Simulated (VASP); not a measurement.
# Zn12O13 in VASP: single point with PBE

Aim: the single point of Zn12O13 with PBE.

Program: VASP 6.6.1. These are calculated values, not measurements. Logs are shortened: lines on timing, memory, paths and dates and some standing lists are left out, and cuts for length are marked.

**1. The cell of the first run**

The cell holds a slab with vacuum, 25 atoms: a = 6.499 Å, b = 5.206 Å, c = 18.566 Å, α = 90.00°, β = 90.00°, γ = 90.00°.

**2. Single point, PBE, collinear spin, zero start**

Contents of INCAR:

```
SYSTEM = Zn12O13
PREC = Accurate ; ENCUT = 520
EDIFF = 1E-6 ; ISMEAR = 0
SIGMA = 0.02 ; LREAL = Auto
LASPH = .TRUE. ; NELM = 150
ALGO = Normal ; ISIF = 2
LWAVE = .FALSE. ; LCHARG = .FALSE.
ISPIN = 2 ; MAGMOM = 0 0 0 0 0 0 0 0 0 0 0 0 0 0 0 0 0 0 0 0 0 0 0 0 0
LORBIT = 11 ; GGA = PE
NBANDS = 133
```

Contents of KPOINTS:

```
regular mesh
0
G
  2 2 1
  0 0 0
```

Contents of POSCAR:

```
Zn12O13
1.0
    6.4986160000      0.0000000000      0.0000000000
    0.0000000000      5.2057090000      0.0000000000
    0.0000000000      0.0000000000     18.5659610000
Zn O
12 13
Direct
    0.2500000000      0.4999999040      0.0538620112
    0.0000000000      0.0000000000      0.1043843085
   -0.0000184655      0.5069541920      0.2079993058
    0.2474160652      0.0057855712      0.2588275931
    0.2588988178      0.4999707052      0.3644722188
   -0.0000300064     -0.0652650772      0.4232200531
    0.7500000000      0.4999999040      0.0538620112
    0.5000000000      0.0000000000      0.1043843085
    0.4999764565      0.5077210424      0.2081486652
    0.7525554672      0.0057974812      0.2588244153
    0.7410444008      0.4999662870      0.3644722188
    0.4999736867      0.0297287075      0.3982088511
    0.0000000000      0.3790100445      0.1043843085
    0.2500000000      0.8790099485      0.0538620112
    0.2492615351      0.3887854661      0.2595764367
   -0.0000147724      0.8864439023      0.2085010305
   -0.0000300064      0.3899659009      0.4150790794
    0.2468168607      0.8863088582      0.3622249341
    0.5000000000      0.3790100445      0.1043843085
    0.7500000000      0.8790099485      0.0538620112
    0.7507023034      0.3887916132      0.2595767599
    0.4999858431      0.8880619335      0.2095474616
    0.4999739945      0.3842247041      0.4141270683
    0.7531218955      0.8863044400      0.3622214331
    0.9999635307      0.5943578483      0.4745218952
```

Potentials or basis: VASP PAW PBE potentials, release 64 (Zn, O).

Launch:

```console
$ cat potpaw_PBE.64/Zn/POTCAR potpaw_PBE.64/O/POTCAR > POTCAR
$ mpirun -np 1 vasp_std > vasp.out
```

OUTCAR:

```text
SYSTEM = Zn12O13
   PREC = Accurate
   ENCUT = 520
   EDIFF = 1E-6
   ISMEAR = 0
   LREAL = Auto
   LASPH = .TRUE.
   NELM = 150
   ISIF = 2
   ISPIN = 2
   LORBIT = 11
   GGA = PE

 ion  position               nearest neighbor table
   1  0.250  0.500  0.054-  14 1.97  13 1.98  19 1.98
   2  0.000  0.000  0.104-  13 1.97  14 1.98  20 1.98  16 2.02
   3  1.000  0.507  0.208-  16 1.98  21 1.98  15 1.98  13 2.04
   4  0.247  0.006  0.259-  16 1.96  22 1.98  15 1.99  18 2.02
   5  0.259  0.500  0.364-  23 1.92  17 2.01  18 2.01  15 2.03  12 2.97   6 3.02
   6  1.000  0.935  0.423-  18 1.98  24 1.98  25 2.01  17 2.37   5 3.02  11 3.02
   7  0.750  0.500  0.054-  20 1.97  19 1.98  13 1.98
   8  0.500  0.000  0.104-  19 1.97  14 1.98  20 1.98  22 2.04
   9  0.500  0.508  0.208-  22 1.98  15 1.99  21 1.99  19 2.04
  10  0.753  0.006  0.259-  16 1.96  22 1.98  21 1.99  24 2.02
  11  0.741  0.500  0.364-  23 1.91  17 2.01  24 2.01  21 2.03  12 2.97   6 3.02
  12  0.500  0.030  0.398-  23 1.87  24 1.93  18 1.93  11 2.97   5 2.97
  13  0.000  0.379  0.104-   2 1.97   1 1.98   7 1.98   3 2.04
  14  0.250  0.879  0.054-   1 1.97   2 1.98   8 1.98
  15  0.249  0.389  0.260-   3 1.98   9 1.99   4 1.99   5 2.03
  16  1.000  0.886  0.209-  10 1.96   4 1.96   3 1.98   2 2.02
  17  1.000  0.390  0.415-  25 1.53  11 2.01   5 2.01   6 2.37
  18  0.247  0.886  0.362-  12 1.93   6 1.98   5 2.01   4 2.02
  19  0.500  0.379  0.104-   8 1.97   7 1.98   1 1.98   9 2.04
  20  0.750  0.879  0.054-   7 1.97   2 1.98   8 1.98
  21  0.751  0.389  0.260-   3 1.98   9 1.99  10 1.99  11 2.03
  22  0.500  0.888  0.210-  10 1.98   4 1.98   9 1.98   8 2.04
  23  0.500  0.384  0.414-  12 1.87  11 1.91   5 1.92
  24  0.753  0.886  0.362-  12 1.93   6 1.98  11 2.01  10 2.02
  25  1.000  0.594  0.475-  17 1.53   6 2.01

  LATTYP: Found a simple orthorhombic cell.
 ALAT       =     5.2057090000
 B/A-ratio  =     1.2483632873
 C/A-ratio  =     3.5664615521

  Lattice vectors:

 A1 = (   0.0000000000,  -5.2057090000,   0.0000000000)
 A2 = (   6.4986160000,   0.0000000000,   0.0000000000)
 A3 = (   0.0000000000,   0.0000000000,  18.5659610000)

Analysis of symmetry for initial positions (statically):
=====================================================================
 Subroutine PRICEL returns:
 Original cell was already a primitive cell.

 Routine SETGRP: Setting up the symmetry group for a
 simple orthorhombic supercell.

 Subroutine GETGRP returns: Found  1 space group operations
 (whereof  1 operations were pure point group operations)
 out of a pool of  8 trial point group operations.

The static configuration has the point symmetry C_1 .

Analysis of symmetry for dynamics (positions and initial velocities):
=====================================================================
 Subroutine PRICEL returns:
 Original cell was already a primitive cell.

 Routine SETGRP: Setting up the symmetry group for a
 simple orthorhombic supercell.

 Subroutine GETGRP returns: Found  1 space group operations
 (whereof  1 operations were pure point group operations)
 out of a pool of  8 trial point group operations.

The dynamic configuration has the point symmetry C_1 .

Analysis of structural, dynamic, and magnetic symmetry:
=====================================================================
 Subroutine PRICEL returns:
 Original cell was already a primitive cell.

 Routine SETGRP: Setting up the symmetry group for a
 simple orthorhombic supercell.

 Subroutine GETGRP returns: Found  1 space group operations
 (whereof  1 operations were pure point group operations)
 out of a pool of  8 trial point group operations.

The overall configuration has the point symmetry C_1 .

 Subroutine INISYM returns: Found  1 space group operations
 (whereof  1 operations are pure point group operations),
 and found     1 'primitive' translations

----------------------------------------------------------------------------------------

                                     Primitive cell

  volume of cell :     628.0847

  direct lattice vectors                    reciprocal lattice vectors
[... 97 lines left out ...]
   dimension x,y,z NGX =    48 NGY =   40 NGZ =  140
   dimension x,y,z NGXF=    96 NGYF=   80 NGZF=  280
   ions per type =              12  13
   NGX,Y,Z   is equivalent  to a cutoff of  12.28, 12.77, 12.54 a.u.
   NGXF,Y,Z  is equivalent  to a cutoff of  24.56, 25.55, 25.07 a.u.
 SYSTEM =  Zn12O13
   PREC   = accura    normal or accurate (medium, high low for compatibility)
   ISTART =      0    job   : 0-new  1-cont  2-samecut
   ICHARG =      2    charge: 1-file 2-atom 10-const
   ISPIN  =      2    spin polarized calculation?
   LNONCOLLINEAR =      F non collinear calculations
   LSORBIT =      F    spin-orbit coupling
   LASPH  =      T    aspherical Exc in radial PAW
   ENCUT  =  520.0 eV  38.22 Ry    6.18 a.u.  12.08  9.68 34.52*2*pi/ulx,y,z
   NELM   =    150;   NELMIN=  2; NELMDL= -5     # of ELM steps
   EDIFF  = 0.1E-05   stopping-criterion for ELM
   LREAL  =      T    real-space projection
   EDIFFG = 0.1E-04   stopping-criterion for IOM
   NSW    =      0    number of steps for IOM
   IBRION =     -1    ionic relax: 0-MD 1-quasi-New 2-CG
   NFREE  =      0    steps in history (QN), initial steepest desc. (CG)
   ISIF   =      2    stress and relaxation
   ISYM   =      2    0-nonsym 1-usesym 2-fastsym
   POTIM  = 0.5000    time-step for ionic-motion
   TEBEG  =    0.0;   TEEND  =   0.0 temperature during run
   PSTRESS=    0.0 pullay stress
   NELECT =     222.0000    total number of electrons
   NUPDOWN=      -1.0000    fix difference up-down
   EMIN   =  10.00;   EMAX   =-10.00  energy-range for DOS
   EFERMI =   0.00;   METHOD = LEGACY
   ISMEAR =     0;   SIGMA  =   0.02  broadening in eV -4-tet -1-fermi 0-gaus
   EFERMI_NEDOS =   21; number of points for ismear=-14 and -15
   IALGO  =     38    algorithm
   IMIX   =      4    mixing-type and parameters
     AMIX     =   0.40;   BMIX     =  1.00
     AMIX_MAG =   1.60;   BMIX_MAG =  1.00
  volume/ion in A,a.u.               =      25.12       169.54
  Fermi-wavevector in a.u.,A,eV,Ry     =   1.157497  2.187352 18.229066  1.339799
  Thomas-Fermi vector in A             =   2.294108
   LORBIT       =     11    0 simple, 1 ext, 2 COOP (PROOUT), +10 PAW based schemes
   GGA     = PE    functional components
   LHFCALC =     F    Hartree Fock is set to
   AEXX    =    0.0000 exact exchange contribution
   IVDW    =     0    specifies the selected vdW correction
   LEPSILON=     F    determine dielectric tensor
   LRPA    =     F    only Hartree local field effects (RPA)
 spin polarized calculation
 Gauss-broadening in eV      SIGMA  =   0.02
  energy-cutoff  :      520.00
  volume of cell :      628.08
 maximum number of plane-waves:     16972
   NGX = 25   NGY = 19   NGZ = 69

 number of electron     222.0000020 magnetization      -0.0000000

 number of electron     222.0000020 magnetization       0.0000000

 Free energy of the ion-electron system (eV)
  ---------------------------------------------------
  ext. energy  EPLUGINS =         0.00000000
  ---------------------------------------------------
  free energy    TOTEN  =      -106.55244301 eV

  energy without entropy =     -106.55244301  energy(sigma->0) =     -106.55244301

 E-fermi :  -1.8949     XC(G=0):  -5.8650

 val. band max:       -2.0548439922   @ k =   0.0000   0.0000   0.0000
 cond. band min:      -1.6516087848   @ k =   0.0000   0.0000   0.0000
 fundamental gap:      0.4032352073
 Fermi energy:        -1.8948880049

 spin component 1

 k-point     1 :       0.0000    0.0000    0.0000
  band No.  band energies     occupation
      1     -22.4956      1.00000
      2     -20.5409      1.00000
      3     -20.3561      1.00000
      4     -20.1663      1.00000
      5     -20.1056      1.00000
      6     -20.0804      1.00000
[... 493 lines left out ...]
    122       3.2566      0.00000
    123       3.3678      0.00000
 Fermi energy:        -1.8948880049

 spin component 2

 k-point     1 :       0.0000    0.0000    0.0000
  band No.  band energies     occupation
      1     -22.4956      1.00000
      2     -20.5409      1.00000
      3     -20.3561      1.00000
      4     -20.1663      1.00000
      5     -20.1056      1.00000
      6     -20.0804      1.00000
[... 493 lines left out ...]
    122       3.2566      0.00000
    123       3.3678      0.00000
 [bands above 123 left out]

------------------------ aborting loop because EDIFF is reached ----------------------------------------

  FORCE on cell =-STRESS in cart. coord.  units (eV):
  Direction    XX          YY          ZZ          XY          YZ          ZX
  --------------------------------------------------------------------------------------
  -------------------------------------------------------------------------------------
  Total        7.7088111     -0.9506330     -0.8993233      0.0000520     -1.1116270      0.0001885
  in kB       19.6643587     -2.4249638     -2.2940783      0.0001327     -2.8356425      0.0004807
  external PRESSURE =       4.9817722 kB  Pullay stress =       0.0000000 kB

 VOLUME and BASIS-vectors are now :
 -----------------------------------------------------------------------------
  energy-cutoff  :      520.00
  volume of cell :      628.08
      direct lattice vectors                 reciprocal lattice vectors
     6.498616000  0.000000000  0.000000000     0.153878918  0.000000000  0.000000000
     0.000000000  5.205709000  0.000000000     0.000000000  0.192096792  0.000000000
     0.000000000  0.000000000 18.565961000     0.000000000  0.000000000  0.053862011

 POSITION                                       TOTAL-FORCE (eV/Angst)
 -----------------------------------------------------------------------------------
      1.62465      2.60285      1.00000        -0.001797      1.214598      0.959184
      0.00000      0.00000      1.93800        -0.000005     -0.759708     -0.622818
      6.49850      2.63906      3.86171         0.000043     -0.009158     -0.024534
      1.60786      0.03012      4.80538         0.003481      0.000829      0.015543
      1.68248      2.60270      6.76678        -0.017947      0.005351     -0.030163
      6.49842      4.86596      7.85749        -0.000209      0.077605      0.040244
[... 17 lines left out ...]
      4.89425      4.61384      6.72499         0.020538     -0.007533     -0.020400
      6.49838      3.09405      8.80995         0.000196      0.031069      0.141736
 -----------------------------------------------------------------------------------
    total drift:                                0.000563     -0.008989      0.001445

  FREE ENERGIE OF THE ION-ELECTRON SYSTEM (eV)
  ---------------------------------------------------
  free  energy   TOTEN  =      -106.5524430087 eV

  energy  without entropy=     -106.5524430087  energy(sigma->0) =     -106.55244301

 total charge

# of ion       s       p       d       tot
------------------------------------------
    1        0.472   0.385   9.857  10.713
    2        0.457   0.476   9.896  10.829
    3        0.450   0.467   9.894  10.811
    4        0.454   0.477   9.899  10.830
    5        0.453   0.471   9.898  10.822
    6        0.448   0.383   9.867  10.698
[... 17 lines left out ...]
   24        1.551   3.449   0.000   5.001
   25        1.592   3.242   0.000   4.834
--------------------------------------------------
tot         25.758  49.729 118.634 194.121

 magnetization (x)

# of ion       s       p       d       tot
------------------------------------------
    1        0.000  -0.000   0.000   0.000
    2       -0.000  -0.000  -0.000  -0.000
    3        0.000  -0.000  -0.000   0.000
    4       -0.000  -0.000  -0.000  -0.000
    5       -0.000  -0.000   0.000  -0.000
    6       -0.000   0.000   0.000   0.000
[... 17 lines left out ...]
   24       -0.000  -0.000   0.000  -0.000
   25        0.000  -0.000   0.000  -0.000
--------------------------------------------------
tot         -0.000   0.000  -0.000  -0.000
```

It took 48 min on 1 thread of Intel Xeon Platinum 8259CL at 2.50GHz (Skylake/Cascade Lake), shared host; peak memory 1 GiB.

Results:

```
Free energy                                           : -106.5524 eV
Largest force                                         : 1.548 eV/Å
Band gap on the k mesh                                : 0.40 eV
Net moment                                            : 0.00 μB per cell
Valence electrons inside the program's atomic spheres : Zn 10.71, 10.83, 10.81, 10.82, 10.70, 10.80, 10.87 (each value once); O 4.99, 4.94, 5.01, 4.89, 5.00, 4.83 (each value once)
```

Forces on the atoms (eV/Å):
```
Zn  -0.002  1.215  0.959
Zn   0.000 -0.760 -0.623
Zn   0.000 -0.009 -0.025
Zn   0.003  0.001  0.016
Zn  -0.018  0.005 -0.030
Zn   0.000  0.078  0.040
Zn   0.002  1.215  0.959
Zn   0.000 -0.779 -0.535
Zn   0.000 -0.010 -0.021
Zn  -0.004  0.000  0.016
Zn   0.018  0.006 -0.030
Zn   0.000 -0.047  0.036
O    0.000  0.134 -0.542
O    0.010 -0.590  0.059
O   -0.004  0.006  0.020
O    0.000  0.008 -0.022
O    0.000 -0.115 -0.041
O   -0.020 -0.008 -0.021
O    0.000  0.145 -0.505
O   -0.010 -0.590  0.059
O    0.004  0.006  0.021
O    0.000  0.013 -0.017
O   -0.001  0.053  0.105
O    0.021 -0.008 -0.020
O    0.000  0.031  0.142
```

Caveat: the k points lie up to 0.60 Å⁻¹ apart; there is no dipole correction, which matters where the two faces differ.
